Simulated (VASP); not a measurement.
# Al7SnH24 (a cell with a defect) in VASP: electric field gradients with PBE

Aim: the electric field gradients of Al7SnH24 (a cell with a defect) with PBE.

Everything below comes from runs of VASP 6.6.1. Logs are shortened: lines on timing, memory, paths and dates and some standing lists are left out, and cuts for length are marked.

### Step 1. The cell of the first run

The cell holds a defect, 32 atoms: a = 6.448 Å, b = 6.448 Å, c = 6.448 Å, α = 86.81°, β = 86.81°, γ = 86.81°.

### Step 2. Electric field gradients, PBE

The input, INCAR:

```
  PREC = Accurate
  ENCUT = 400
  EDIFF = 1E-8
  ISMEAR = -1
  SIGMA = 0.01
  LREAL = F
  LASPH = T
  NELM = 120
  ALGO = Normal
  ISIF = 2
  LWAVE = F
  LCHARG = F
  GGA = PE
  LEFG = T
  NELECT = 58.0
  NBANDS = 52
  GGA_COMPAT = F
```

The input, KPOINTS:

```
regular mesh
0
Gamma
  3 3 3
```

The input, POSCAR:

```
Al7SnH24
1.0
   -4.4308991506     -2.5581808173      3.9248000000
    4.4308991506     -2.5581808173      3.9248000000
    0.0000000000      5.1163616347      3.9248000000
Sn Al H
1 7 24
Direct
    0.0000000000      0.0000000000      0.0000000000
    0.5000000000      0.5000000000      0.0000000000
    0.5000000000      0.0000000000      0.5000000000
    0.0000000000      0.5000000000      0.5000000000
    0.5000000000      0.5000000000      0.5000000000
    0.0000000000      0.0000000000      0.5000000000
    0.0000000000      0.5000000000      0.0000000000
    0.5000000000      0.0000000000      0.0000000000
    0.4360000000      0.5640000000      0.7500000000
    0.9360000000      0.0640000000      0.7500000000
    0.9360000000      0.5640000000      0.2500000000
    0.4360000000      0.0640000000      0.2500000000
    0.7500000000      0.4360000000      0.5640000000
    0.2500000000      0.9360000000      0.5640000000
    0.2500000000      0.4360000000      0.0640000000
    0.7500000000      0.9360000000      0.0640000000
    0.5640000000      0.7500000000      0.4360000000
    0.0640000000      0.2500000000      0.4360000000
    0.0640000000      0.7500000000      0.9360000000
    0.5640000000      0.2500000000      0.9360000000
    0.5640000000      0.4360000000      0.2500000000
    0.0640000000      0.9360000000      0.2500000000
    0.0640000000      0.4360000000      0.7500000000
    0.5640000000      0.9360000000      0.7500000000
    0.2500000000      0.5640000000      0.4360000000
    0.7500000000      0.0640000000      0.4360000000
    0.7500000000      0.5640000000      0.9360000000
    0.2500000000      0.0640000000      0.9360000000
    0.4360000000      0.2500000000      0.5640000000
    0.9360000000      0.7500000000      0.5640000000
    0.9360000000      0.2500000000      0.0640000000
    0.4360000000      0.7500000000      0.0640000000
```

Potentials or basis: VASP PAW PBE potentials, release 64 (Sn_d, Al, H).

On the command line:

```bash
$ cat potpaw_PBE.64/Sn_d/POTCAR potpaw_PBE.64/Al/POTCAR potpaw_PBE.64/H/POTCAR > POTCAR
$ mpirun -np 1 vasp_std > vasp.out
```

OUTCAR:

```text
PREC = Accurate
   ENCUT = 400
   EDIFF = 1E-8
   ISMEAR = -1
   LREAL = F
   LASPH = T
   NELM = 120
   ISIF = 2
   GGA = PE
   NELECT = 58.0

 ion  position               nearest neighbor table
   1  0.000  0.000  0.000-  16 1.71  28 1.71  19 1.71  31 1.71  10 1.71  22 1.71   7 3.22   8 3.22
                             7 3.22   8 3.22   6 3.22   6 3.22
   2  0.500  0.500  0.000-  15 1.71  27 1.71  20 1.71  32 1.71   9 1.71  21 1.71   7 3.22   8 3.22
                             8 3.22   7 3.22   5 3.22   5 3.22
   3  0.500  0.000  0.500-  14 1.71  26 1.71  17 1.71  29 1.71  12 1.71  24 1.71   5 3.22   6 3.22
                             5 3.22   6 3.22   8 3.22   8 3.22
   4  0.000  0.500  0.500-  13 1.71  25 1.71  18 1.71  30 1.71  11 1.71  23 1.71   5 3.22   6 3.22
                             6 3.22   5 3.22   7 3.22   7 3.22
   5  0.500  0.500  0.500-  17 1.71  29 1.71  25 1.71  13 1.71   9 1.71  21 1.71   3 3.22   4 3.22
                             3 3.22   4 3.22   2 3.22   2 3.22
   6  0.000  0.000  0.500-  18 1.71  30 1.71  26 1.71  14 1.71  10 1.71  22 1.71   3 3.22   4 3.22
                             4 3.22   3 3.22   1 3.22   1 3.22
   7  0.000  0.500  0.000-  19 1.71  31 1.71  27 1.71  15 1.71  11 1.71  23 1.71   1 3.22   2 3.22
                             1 3.22   2 3.22   4 3.22   4 3.22
   8  0.500  0.000  0.000-  20 1.71  32 1.71  28 1.71  16 1.71  12 1.71  24 1.71   1 3.22   2 3.22
                             2 3.22   1 3.22   3 3.22   3 3.22
   9  0.436  0.564  0.750-   2 1.71   5 1.71
[... 21 lines left out ...]
  31  0.936  0.250  0.064-   7 1.71   1 1.71
  32  0.436  0.750  0.064-   8 1.71   2 1.71

  LATTYP: Found a trigonal (rhomboedric) cell.
 ALAT       =     6.4483495111
 COS(alpha) =     0.0556856516

  Lattice vectors:

 A1 = (  -4.4308991506,  -2.5581808173,   3.9248000000)
 A2 = (   4.4308991506,  -2.5581808173,   3.9248000000)
 A3 = (   0.0000000000,   5.1163616347,   3.9248000000)

Analysis of symmetry for initial positions (statically):
=====================================================================
 Subroutine PRICEL returns:
 Original cell was already a primitive cell.

 Routine SETGRP: Setting up the symmetry group for a
 trigonal (rhombohedral) supercell.

 Subroutine GETGRP returns: Found  6 space group operations
 (whereof  6 operations were pure point group operations)
 out of a pool of 12 trial point group operations.

The static configuration has the point symmetry S_6 .

Analysis of symmetry for dynamics (positions and initial velocities):
=====================================================================
 Subroutine PRICEL returns:
 Original cell was already a primitive cell.

 Routine SETGRP: Setting up the symmetry group for a
 trigonal (rhombohedral) supercell.

 Subroutine GETGRP returns: Found  6 space group operations
 (whereof  6 operations were pure point group operations)
 out of a pool of 12 trial point group operations.

The dynamic configuration has the point symmetry S_6 .

 Subroutine INISYM returns: Found  6 space group operations
 (whereof  6 operations are pure point group operations),
 and found     1 'primitive' translations

----------------------------------------------------------------------------------------

                                     Primitive cell

  volume of cell :     266.9266

  direct lattice vectors                    reciprocal lattice vectors
    -4.430899151 -2.558180817  3.924800000    -0.112843913 -0.065150464  0.084930018
     4.430899151 -2.558180817  3.924800000     0.112843913 -0.065150464  0.084930018
     0.000000000  5.116361635  3.924800000     0.000000000  0.130300928  0.084930018

  length of vectors
     6.448349511  6.448349511  6.448349511     0.155535975  0.155535975  0.155535975

  position of ions in fractional coordinates (direct lattice)
     0.000000000  0.000000000  0.000000000
     0.500000000  0.500000000  1.000000000
     0.500000000  1.000000000  0.500000000
     1.000000000  0.500000000  0.500000000
     0.500000000  0.500000000  0.500000000
     0.000000000  0.000000000  0.500000000
[... 24 lines left out ...]
     0.936000000  0.250000000  0.064000000
     0.436000000  0.750000000  0.064000000

  ion indices of the primitive-cell ions
   primitive index   ion index
                 1           1
                 2           2
                 3           3
                 4           4
                 5           5
                 6           6
[... 94 lines left out ...]
   ISMEAR =    -1;   SIGMA  =   0.01  broadening in eV -4-tet -1-fermi 0-gaus
   EFERMI_NEDOS =   21; number of points for ismear=-14 and -15
   IALGO  =     38    algorithm
   IMIX   =      4    mixing-type and parameters
     AMIX     =   0.40;   BMIX     =  1.00
     AMIX_MAG =   1.60;   BMIX_MAG =  1.00
  volume/ion in A,a.u.               =       8.34        56.29
  Fermi-wavevector in a.u.,A,eV,Ry     =   0.984208  1.859883 13.179491  0.968665
  Thomas-Fermi vector in A             =   2.115424
   LORBIT       =      0    0 simple, 1 ext, 2 COOP (PROOUT), +10 PAW based schemes
   GGA     = PE    functional components
   LHFCALC =     F    Hartree Fock is set to
   AEXX    =    0.0000 exact exchange contribution
   IVDW    =     0    specifies the selected vdW correction
   LEPSILON=     F    determine dielectric tensor
   LRPA    =     F    only Hartree local field effects (RPA)
 non-spin polarized calculation
  energy-cutoff  :      400.00
  volume of cell :      266.93
 maximum number of plane-waves:      4858
 NGX is ok and might be reduce to    42
   NGX = 21   NGY = 21   NGZ = 21

 number of electron      58.0000045 magnetization

 Free energy of the ion-electron system (eV)
  ---------------------------------------------------
  ext. energy  EPLUGINS =         0.00000000
  ---------------------------------------------------
  free energy    TOTEN  =      -111.65940468 eV

  energy without entropy =     -111.65940468  energy(sigma->0) =     -111.65940468

 E-fermi :   1.9264     XC(G=0):  -8.9131

 val. band max:        1.6624587814   @ k =   0.3333   0.0000   0.0000
 cond. band min:       3.3999071662   @ k =   0.0000   0.0000   0.0000
 fundamental gap:      1.7374483848
 Fermi energy:         1.9263544268

 k-point     1 :       0.0000    0.0000    0.0000
  band No.  band energies     occupation
      1     -19.0481      2.00000
      2     -19.0481      2.00000
      3     -18.7897      2.00000
      4     -18.7897      2.00000
      5     -18.7810      2.00000
      6      -8.3110      2.00000
[... 253 lines left out ...]
     40       8.3266      0.00000
     41       8.4131      0.00000
 [bands above 41 left out]

------------------------ aborting loop because EDIFF is reached ----------------------------------------

  FORCE on cell =-STRESS in cart. coord.  units (eV):
  Direction    XX          YY          ZZ          XY          YZ          ZX
  --------------------------------------------------------------------------------------
  -------------------------------------------------------------------------------------
  Total        2.3600522      2.3600522      1.8323458      0.0000000      0.0000000      0.0000000
  in kB       14.1657740     14.1657740     10.9983146      0.0000001      0.0000000      0.0000000
  external PRESSURE =      13.1099542 kB  Pullay stress =       0.0000000 kB

 VOLUME and BASIS-vectors are now :
 -----------------------------------------------------------------------------
  energy-cutoff  :      400.00
  volume of cell :      266.93
      direct lattice vectors                 reciprocal lattice vectors
    -4.430899151 -2.558180817  3.924800000    -0.112843913 -0.065150464  0.084930018
     4.430899151 -2.558180817  3.924800000     0.112843913 -0.065150464  0.084930018
     0.000000000  5.116361635  3.924800000     0.000000000  0.130300928  0.084930018

 POSITION                                       TOTAL-FORCE (eV/Angst)
 -----------------------------------------------------------------------------------
      0.00000      0.00000      0.00000        -0.000000      0.000000      0.000000
      0.00000     -2.55818      3.92480        -0.000000      0.000000      0.000000
     -2.21545      1.27909      3.92480        -0.000000      0.000000      0.000000
      2.21545      1.27909      3.92480        -0.000000      0.000000      0.000000
      0.00000      0.00000      5.88720        -0.000000      0.000000      0.000000
      0.00000      2.55818      1.96240        -0.000000      0.000000      0.000000
[... 24 lines left out ...]
     -3.03960     -2.70656      4.90600         1.091032      0.093137      0.688761
      1.39130     -2.70656      4.90600         0.207758      0.004251      0.106367
 -----------------------------------------------------------------------------------
    total drift:                                0.000000      0.000000      0.000000

  FREE ENERGIE OF THE ION-ELECTRON SYSTEM (eV)
  ---------------------------------------------------
  free  energy   TOTEN  =      -111.6594046802 eV

  energy  without entropy=     -111.6594046802  energy(sigma->0) =     -111.65940468

 Electric field gradients (V/A^2)
---------------------------------------------------------------------
 ion       V_xx      V_yy      V_zz      V_xy      V_xz      V_yz
---------------------------------------------------------------------
   1       0.721     0.721    -1.443     0.000    -0.000    -0.000
   2       1.588    -1.567    -0.021     1.524     1.496    -2.887
   3      -2.098     2.119    -0.021     0.604    -3.248     0.148
   4       0.541    -0.520    -0.021    -2.128     1.752     2.738
   5      -0.099    -0.099     0.198    -0.000     0.000    -0.000
   6      -3.670     3.877    -0.207     4.804     3.553     7.446
[... 24 lines left out ...]
  31       4.569    -4.634     0.065    -5.369    11.438    -5.452
  32       3.001    -3.024     0.023    -4.729     8.644    -5.088
---------------------------------------------------------------------

 Electric field gradients after diagonalization (V/A^2)
 (convention: |V_zz| > |V_xx| > |V_yy|)
----------------------------------------------------------------------
 ion       V_xx      V_yy      V_zz     asymmetry (V_yy - V_xx)/ V_zz
----------------------------------------------------------------------
   1       0.721     0.721    -1.443       0.000
   2       2.512     2.007    -4.519       0.112
   3       2.512     2.007    -4.519       0.112
   4       2.512     2.007    -4.519       0.112
   5      -0.099    -0.099     0.198       0.000
   6      -6.020    -5.836    11.855       0.016
[... 24 lines left out ...]
  31      -9.596    -7.096    16.693       0.150
  32      -7.625    -5.591    13.216       0.154
----------------------------------------------------------------------

           NMR quadrupolar parameters

 Cq : quadrupolar parameter    Cq=e*Q*V_zz/h
 eta: asymmetry parameters     (V_yy - V_xx)/ V_zz
 Q  : nuclear electric quadrupole moment in mb (millibarn)
----------------------------------------------------------------------
 ion       Cq(MHz)       eta       Q (mb)
----------------------------------------------------------------------
   1      -0.003       0.000       1.000
   2      -0.011       0.112       1.000
   3      -0.011       0.112       1.000
   4      -0.011       0.112       1.000
   5       0.000       0.000       1.000
   6       0.029       0.016       1.000
[... 24 lines left out ...]
  31       0.040       0.150       1.000
  32       0.032       0.154       1.000
----------------------------------------------------------------------
```

Wall time 1.9 min (1 thread of Intel Xeon 8481C, shared host); peak memory 0.28 GiB.

What came out:

| Quantity | Value |
| --- | --- |
| Free energy | -111.6594 eV |
| Largest force | 1.294 eV/Å |
| Largest electric field gradient by atom | Sn -1.4; Al -4.5, +0.2, +11.9 (each value once); H +13.3, +16.7, +13.2 (each value once) V/Å² |

Forces in eV/Å, atoms in the order of the input:
```
Sn   0.000  0.000  0.000
Al   0.000  0.000  0.000
Al   0.000  0.000  0.000
Al   0.000  0.000  0.000
Al   0.000  0.000  0.000
Al   0.000  0.000  0.000
Al   0.000  0.000  0.000
Al   0.000  0.000  0.000
H    0.074  0.086  0.068
H    0.626 -0.898 -0.689
H    0.108 -0.178 -0.106
H    0.094 -0.141 -0.135
H   -0.111  0.021  0.068
H    0.100  0.182 -0.106
H    0.075  0.152 -0.135
H    0.465  0.991 -0.689
H    0.038 -0.107  0.068
H   -0.169 -0.011 -0.135
H   -1.091 -0.093 -0.689
H   -0.208 -0.004 -0.106
H   -0.074 -0.086 -0.068
H   -0.626  0.898  0.689
H   -0.108  0.178  0.106
H   -0.094  0.141  0.135
H    0.111 -0.021 -0.068
H   -0.100 -0.182  0.106
H   -0.075 -0.152  0.135
H   -0.465 -0.991  0.689
H   -0.038  0.107 -0.068
H    0.169  0.011  0.135
H    1.091  0.093  0.689
H    0.208  0.004  0.106
```

Electric field gradients, principal values (V/Å²):
| atom | least | middle | greatest (by size) |
| --- | --- | --- | --- |
| 1 Sn | 0.721 | 0.721 | -1.443 |
| 2 Al | 2.007 | 2.512 | -4.519 |
| 3 Al | 2.007 | 2.512 | -4.519 |
| 4 Al | 2.007 | 2.512 | -4.519 |
| 5 Al | -0.099 | -0.099 | 0.198 |
| 6 Al | -5.836 | -6.020 | 11.855 |
| 7 Al | -5.836 | -6.020 | 11.855 |
| 8 Al | -5.836 | -6.020 | 11.855 |
| 9 H | -5.602 | -7.672 | 13.274 |
| 10 H | -7.096 | -9.596 | 16.693 |
| 11 H | -5.591 | -7.625 | 13.216 |
| 12 H | -5.617 | -7.640 | 13.257 |
| 13 H | -5.602 | -7.672 | 13.274 |
| 14 H | -5.591 | -7.625 | 13.216 |
| 15 H | -5.617 | -7.640 | 13.257 |
| 16 H | -7.096 | -9.596 | 16.693 |
| 17 H | -5.602 | -7.672 | 13.274 |
| 18 H | -5.617 | -7.640 | 13.257 |
| 19 H | -7.096 | -9.596 | 16.693 |
| 20 H | -5.591 | -7.625 | 13.216 |
| 21 H | -5.602 | -7.672 | 13.274 |
| 22 H | -7.096 | -9.596 | 16.693 |
| 23 H | -5.591 | -7.625 | 13.216 |
| 24 H | -5.617 | -7.640 | 13.257 |
| 25 H | -5.602 | -7.672 | 13.274 |
| 26 H | -5.591 | -7.625 | 13.216 |
| 27 H | -5.617 | -7.640 | 13.257 |
| 28 H | -7.096 | -9.596 | 16.693 |
| 29 H | -5.602 | -7.672 | 13.274 |
| 30 H | -5.617 | -7.640 | 13.257 |
| 31 H | -7.096 | -9.596 | 16.693 |
| 32 H | -5.591 | -7.625 | 13.216 |

Caveat: the cell carries a net charge on a neutralising background, which shifts energy and pressure; the cell is charged against a uniform background, so pressure and absolute levels hang on convention; without QUAD_EFG the Cq values of the log hold for a quadrupole moment of 1 mb, not for the nuclei; spin-orbit coupling is left out, which moves the levels of the heavy elements.
